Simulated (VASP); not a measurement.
# TeW2Se3 (an interface model) in VASP: single point with PBEsol

Aim: the single point of TeW2Se3 (an interface model) with PBEsol.

Program: VASP 6.6.1. These are calculated values, not measurements. Logs are shortened: lines on timing, memory, paths and dates and some standing lists are left out, and cuts for length are marked.

**1. The cell of the first run**

The cell holds layers of an interface, 6 atoms: a = 3.326 Å, b = 3.326 Å, c = 25.440 Å, α = 90.00°, β = 90.00°, γ = 120.00°.

**2. Single point, PBEsol**

Input file INCAR:

```
ALGO = Normal ; DIPOL = 0.5 0.5 0.498
EDIFF = 1E-6 ; ENCUT = 400
GGA = PS ; GGA_COMPAT = F
IDIPOL = 3 ; ISIF = 2
ISMEAR = 0 ; LASPH = T
LCHARG = T ; LDIPOL = T
LELF = T ; LREAL = F
LVACPOTAV = T ; LVHAR = T
LWAVE = F ; NBANDS = 35
NELM = 120 ; NELMDL = -8
PREC = Accurate ; SIGMA = 0.04
```

Input file KPOINTS:

```
k-points
0
Gamma
  12 12 1
```

Input file POSCAR:

```
TeW2Se3
1.0
    3.3256815772      0.0000000000      0.0000000000
   -1.6628407886      2.8801247307      0.0000000000
    0.0000000000      0.0000000000     25.4400000000
Se W Te
3 2 1
Direct
    0.6666666667      0.3333333333      0.3032306305
    0.6666666667      0.3333333333      0.4331753489
    0.3333333333      0.6666666667      0.5607040148
    0.3333333333      0.6666666667      0.3681554828
    0.6666666667      0.3333333333      0.6252616703
    0.3333333333      0.6666666667      0.6996458087
```

Potentials or basis: VASP PAW PBE potentials, release 64 (Se, W_sv, Te).

Started as:

```sh
> cat potpaw_PBE.64/Se/POTCAR potpaw_PBE.64/W_sv/POTCAR potpaw_PBE.64/Te/POTCAR > POTCAR
> mpirun -np 1 vasp_std > vasp.out
```

OUTCAR:

```text
EDIFF = 1E-6
   ENCUT = 400
   GGA = PS
   ISIF = 2
   ISMEAR = 0
   LASPH = T
   LREAL = F
   NELM = 120
   NELMDL = -8
   PREC = Accurate

 ion  position               nearest neighbor table
   1  0.667  0.333  0.303-   4 2.53   4 2.53   4 2.53
   2  0.667  0.333  0.433-   4 2.53   4 2.53   4 2.53
   3  0.333  0.667  0.561-   5 2.53   5 2.53   5 2.53
   4  0.333  0.667  0.368-   1 2.53   1 2.53   1 2.53   2 2.53   2 2.53   2 2.53
   5  0.667  0.333  0.625-   3 2.53   3 2.53   3 2.53   6 2.70   6 2.70   6 2.70
   6  0.333  0.667  0.700-   5 2.70   5 2.70   5 2.70

  LATTYP: Found a hexagonal cell.
 ALAT       =     3.3256815772
 C/A-ratio  =     7.6495597698

  Lattice vectors:

 A1 = (   3.3256815772,   0.0000000000,   0.0000000000)
 A2 = (  -1.6628407886,   2.8801247307,   0.0000000000)
 A3 = (   0.0000000000,   0.0000000000,  25.4400000000)

Analysis of symmetry for initial positions (statically):
=====================================================================
 Subroutine PRICEL returns:
 Original cell was already a primitive cell.

 Routine SETGRP: Setting up the symmetry group for a
 hexagonal supercell.

 Subroutine GETGRP returns: Found  6 space group operations
 (whereof  6 operations were pure point group operations)
 out of a pool of 24 trial point group operations.

The static configuration has the point symmetry C_3v.

Analysis of symmetry for dynamics (positions and initial velocities):
=====================================================================
 Subroutine PRICEL returns:
 Original cell was already a primitive cell.

 Routine SETGRP: Setting up the symmetry group for a
 hexagonal supercell.

 Subroutine GETGRP returns: Found  6 space group operations
 (whereof  6 operations were pure point group operations)
 out of a pool of 24 trial point group operations.

The dynamic configuration has the point symmetry C_3v.

 Subroutine INISYM returns: Found  6 space group operations
 (whereof  6 operations are pure point group operations),
 and found     1 'primitive' translations

----------------------------------------------------------------------------------------

                                     Primitive cell

  volume of cell :     243.6739

  direct lattice vectors                    reciprocal lattice vectors
     3.325681577  0.000000000  0.000000000     0.300690243  0.173603592  0.000000000
    -1.662840789  2.880124731  0.000000000     0.000000000  0.347207185  0.000000000
     0.000000000  0.000000000 25.440000000     0.000000000  0.000000000  0.039308176

  length of vectors
     3.325681577  3.325681577 25.440000000     0.347207185  0.347207185  0.039308176

  position of ions in fractional coordinates (direct lattice)
     0.666666667  0.333333333  0.303230631
     0.666666667  0.333333333  0.433175349
     0.333333333  0.666666667  0.560704015
     0.333333333  0.666666667  0.368155483
     0.666666667  0.333333333  0.625261670
     0.333333333  0.666666667  0.699645809

  ion indices of the primitive-cell ions
   primitive index   ion index
                 1           1
                 2           2
                 3           3
                 4           4
                 5           5
                 6           6

----------------------------------------------------------------------------------------

 KPOINTS: k-points

Automatic generation of k-mesh.
 Grid dimensions read from file:
 generate k-points for:   12   12    1

 Generating k-lattice:

  Cartesian coordinates                     Fractional coordinates (reciprocal lattice)
     0.025057520  0.014466966  0.000000000     0.083333333  0.000000000  0.000000000
     0.000000000  0.028933932  0.000000000     0.000000000  0.083333333  0.000000000
     0.000000000  0.000000000  0.039308176     0.000000000  0.000000000  1.000000000

  Length of vectors
     0.028933932  0.028933932  0.039308176

  Shift w.r.t. Gamma in fractional coordinates (k-lattice)
     0.000000000  0.000000000  0.000000000

 Subroutine IBZKPT returns following result:
 ===========================================

 Found     19 irreducible k-points:

 Following reciprocal coordinates:
            Coordinates               Weight
  0.000000  0.000000  0.000000      1.000000
  0.083333  0.000000  0.000000      6.000000
  0.166667  0.000000  0.000000      6.000000
  0.250000 -0.000000  0.000000      6.000000
  0.333333  0.000000  0.000000      6.000000
  0.416667 -0.000000  0.000000      6.000000
[... 11 lines left out ...]
  0.333333  0.250000  0.000000     12.000000
  0.333333  0.333333  0.000000      2.000000
   k-points           NKPTS =     19   k-points in BZ     NKDIM =     19   number of bands    NBANDS=     35
   number of dos      NEDOS =    301   number of ions     NIONS =      6
   total plane-waves  NPLWV =  96768
   dimension x,y,z NGX =    24 NGY =   24 NGZ =  168
   dimension x,y,z NGXF=    48 NGYF=   48 NGZF=  336
   ions per type =               3   2   1
   NGX,Y,Z   is equivalent  to a cutoff of  12.00, 12.00, 10.98 a.u.
   NGXF,Y,Z  is equivalent  to a cutoff of  23.99, 23.99, 21.96 a.u.
 SYSTEM =  unknown system
   PREC   = accura    normal or accurate (medium, high low for compatibility)
   ISTART =      0    job   : 0-new  1-cont  2-samecut
   ICHARG =      2    charge: 1-file 2-atom 10-const
   ISPIN  =      1    spin polarized calculation?
   LNONCOLLINEAR =      F non collinear calculations
   LSORBIT =      F    spin-orbit coupling
   LASPH  =      T    aspherical Exc in radial PAW
   ENCUT  =  400.0 eV  29.40 Ry    5.42 a.u.   5.42  5.42 41.49*2*pi/ulx,y,z
   NELM   =    120;   NELMIN=  2; NELMDL= -8     # of ELM steps
   EDIFF  = 0.1E-05   stopping-criterion for ELM
   LREAL  =      F    real-space projection
   EDIFFG = 0.1E-04   stopping-criterion for IOM
   NSW    =      0    number of steps for IOM
   IBRION =     -1    ionic relax: 0-MD 1-quasi-New 2-CG
   NFREE  =      0    steps in history (QN), initial steepest desc. (CG)
   ISIF   =      2    stress and relaxation
   ISYM   =      2    0-nonsym 1-usesym 2-fastsym
   POTIM  = 0.5000    time-step for ionic-motion
   TEBEG  =    0.0;   TEEND  =   0.0 temperature during run
   PSTRESS=    0.0 pullay stress
   NELECT =      52.0000    total number of electrons
   NUPDOWN=      -1.0000    fix difference up-down
   EMIN   =  10.00;   EMAX   =-10.00  energy-range for DOS
   EFERMI =   0.00;   METHOD = LEGACY
   ISMEAR =     0;   SIGMA  =   0.04  broadening in eV -4-tet -1-fermi 0-gaus
   EFERMI_NEDOS =   21; number of points for ismear=-14 and -15
   IALGO  =     38    algorithm
   IMIX   =      4    mixing-type and parameters
     AMIX     =   0.40;   BMIX     =  1.00
     AMIX_MAG =   1.60;   BMIX_MAG =  1.00
  volume/ion in A,a.u.               =      40.61       274.07
  Fermi-wavevector in a.u.,A,eV,Ry     =   0.978302  1.848723 13.021792  0.957075
  Thomas-Fermi vector in A             =   2.109067
   LORBIT       =      0    0 simple, 1 ext, 2 COOP (PROOUT), +10 PAW based schemes
   GGA     = PS    functional components
   LHFCALC =     F    Hartree Fock is set to
   AEXX    =    0.0000 exact exchange contribution
   IVDW    =     0    specifies the selected vdW correction
   LEPSILON=     F    determine dielectric tensor
   LRPA    =     F    only Hartree local field effects (RPA)
 non-spin polarized calculation
 Gauss-broadening in eV      SIGMA  =   0.04
  energy-cutoff  :      400.00
  volume of cell :      243.67
 maximum number of plane-waves:      4523
 NGX is ok and might be reduce to    24
   NGX = 11   NGY = 11   NGZ = 83

 dipolmoment           0.000000      0.000000      0.000016 electrons x Angstroem

 number of electron      51.9999996 magnetization

 dipolmoment           0.000000      0.000000     -0.036072 electrons x Angstroem

 Free energy of the ion-electron system (eV)
  ---------------------------------------------------
  ext. energy  EPLUGINS =         0.00000000
  ---------------------------------------------------
  free energy    TOTEN  =       -45.28049850 eV

  energy without entropy =      -45.28049850  energy(sigma->0) =      -45.28049850

 E-fermi :   1.4567     XC(G=0):  -6.0882

 val. band max:        1.2708705218   @ k =   0.0000   0.0000   0.0000
 cond. band min:       2.3816518525   @ k =   0.1667   0.1667   0.0000
 fundamental gap:      1.1107813306
 Fermi energy:         1.4566548640

 k-point     1 :       0.0000    0.0000    0.0000
  band No.  band energies     occupation
      1     -72.9285      2.00000
      2     -72.7630      2.00000
      3     -37.1540      2.00000
      4     -37.0585      2.00000
      5     -37.0585      2.00000
      6     -37.0582      2.00000
[... 27 lines left out ...]
     34       5.0734      0.00000
     35       5.0734      0.00000

 k-point     2 :       0.0833    0.0000    0.0000
  band No.  band energies     occupation
      1     -72.9279      2.00000
      2     -72.7624      2.00000
      3     -37.1513      2.00000
      4     -37.0728      2.00000
      5     -37.0619      2.00000
      6     -37.0555      2.00000
[... 27 lines left out ...]
     34       4.9660      0.00000
     35       5.1937      0.00000

 k-point     3 :       0.1667    0.0000    0.0000
  band No.  band energies     occupation
      1     -72.9263      2.00000
      2     -72.7608      2.00000
      3     -37.1438      2.00000
      4     -37.1115      2.00000
      5     -37.0710      2.00000
      6     -37.0481      2.00000
[... 27 lines left out ...]
     34       4.9911      0.00000
     35       5.5605      0.00000

 k-point     4 :       0.2500   -0.0000    0.0000
  band No.  band energies     occupation
      1     -72.9241      2.00000
      2     -72.7586      2.00000
      3     -37.1640      2.00000
      4     -37.1336      2.00000
      5     -37.0834      2.00000
      6     -37.0379      2.00000
[... 27 lines left out ...]
     34       5.2146      0.00000
     35       6.0957      0.00000

 k-point     5 :       0.3333    0.0000    0.0000
  band No.  band energies     occupation
      1     -72.9219      2.00000
      2     -72.7563      2.00000
      3     -37.2160      2.00000
      4     -37.1234      2.00000
      5     -37.0958      2.00000
      6     -37.0426      2.00000
[... 448 lines left out ...]
 k-point    17 :       0.2500    0.2500    0.0000
  band No.  band energies     occupation
      1     -72.9197      2.00000
      2     -72.7541      2.00000
      3     -37.2290      2.00000
      4     -37.1474      2.00000
      5     -37.1132      2.00000
      6     -37.0553      2.00000
[... 27 lines left out ...]
     34       5.7217      0.00000
     35       6.5822      0.00000

 k-point    18 :       0.3333    0.2500    0.0000
  band No.  band energies     occupation
      1     -72.9188      2.00000
      2     -72.7533      2.00000
      3     -37.2317      2.00000
      4     -37.1682      2.00000
      5     -37.1095      2.00000
      6     -37.0578      2.00000
[... 27 lines left out ...]
     34       5.6670      0.00000
     35       6.2516      0.00000

 k-point    19 :       0.3333    0.3333    0.0000
  band No.  band energies     occupation
      1     -72.9185      2.00000
      2     -72.7530      2.00000
      3     -37.2160      2.00000
      4     -37.1926      2.00000
      5     -37.1081      2.00000
      6     -37.0414      2.00000
[... 27 lines left out ...]
     34       6.0188      0.00000
     35       6.0875      0.00000

------------------------ aborting loop because EDIFF is reached ----------------------------------------

  FORCE on cell =-STRESS in cart. coord.  units (eV):
  Direction    XX          YY          ZZ          XY          YZ          ZX
  --------------------------------------------------------------------------------------
  -------------------------------------------------------------------------------------
  Total        0.1969726      0.1969726      0.3035221      0.0000000      0.0000000      0.0000000
  in kB        1.2951123      1.2951123      1.9956843      0.0000000      0.0000000      0.0000000
  external PRESSURE =       1.5286363 kB  Pullay stress =       0.0000000 kB

 VOLUME and BASIS-vectors are now :
 -----------------------------------------------------------------------------
  energy-cutoff  :      400.00
  volume of cell :      243.67
      direct lattice vectors                 reciprocal lattice vectors
     3.325681577  0.000000000  0.000000000     0.300690243  0.173603592  0.000000000
    -1.662840789  2.880124731  0.000000000     0.000000000  0.347207185  0.000000000
     0.000000000  0.000000000 25.440000000     0.000000000  0.000000000  0.039308176

 POSITION                                       TOTAL-FORCE (eV/Angst)
 -----------------------------------------------------------------------------------
      1.66284      0.96004      7.71419        -0.000000     -0.000000     -0.058430
      1.66284      0.96004     11.01998        -0.000000      0.000000      0.059249
     -0.00000      1.92008     14.26431         0.000000     -0.000000     -0.054169
     -0.00000      1.92008      9.36588         0.000000     -0.000000     -0.000416
      1.66284      0.96004     15.90666        -0.000000      0.000000      0.013427
     -0.00000      1.92008     17.79899        -0.000000     -0.000000      0.040340
 -----------------------------------------------------------------------------------
    total drift:                               -0.000000     -0.000000      0.000484

  FREE ENERGIE OF THE ION-ELECTRON SYSTEM (eV)
  ---------------------------------------------------
  free  energy   TOTEN  =       -45.2804984998 eV

  energy  without entropy=      -45.2804984998  energy(sigma->0) =      -45.28049850

 vacuum level on the upper side and lower side of the slab         5.600         6.281
```

It took 3.4 min on 1 thread of Intel Xeon 8481C, shared host; peak memory 0.36 GiB.

What came out:

| Property | Result |
| --- | --- |
| Free energy | -45.2805 eV |
| Largest force | 0.059 eV/Å |
| Band gap on the k mesh | 1.11 eV (least direct gap 1.47 eV) |

Forces on the atoms (eV/Å):
```
Se   0.000  0.000 -0.058
Se   0.000  0.000  0.059
Se   0.000  0.000 -0.054
W    0.000  0.000  0.000
W    0.000  0.000  0.013
Te   0.000  0.000  0.040
```

Caveat: the PAW data sets were made with another functional, which shifts forces and pressure a little; spin-orbit coupling is left out, which moves the levels of the heavy elements.
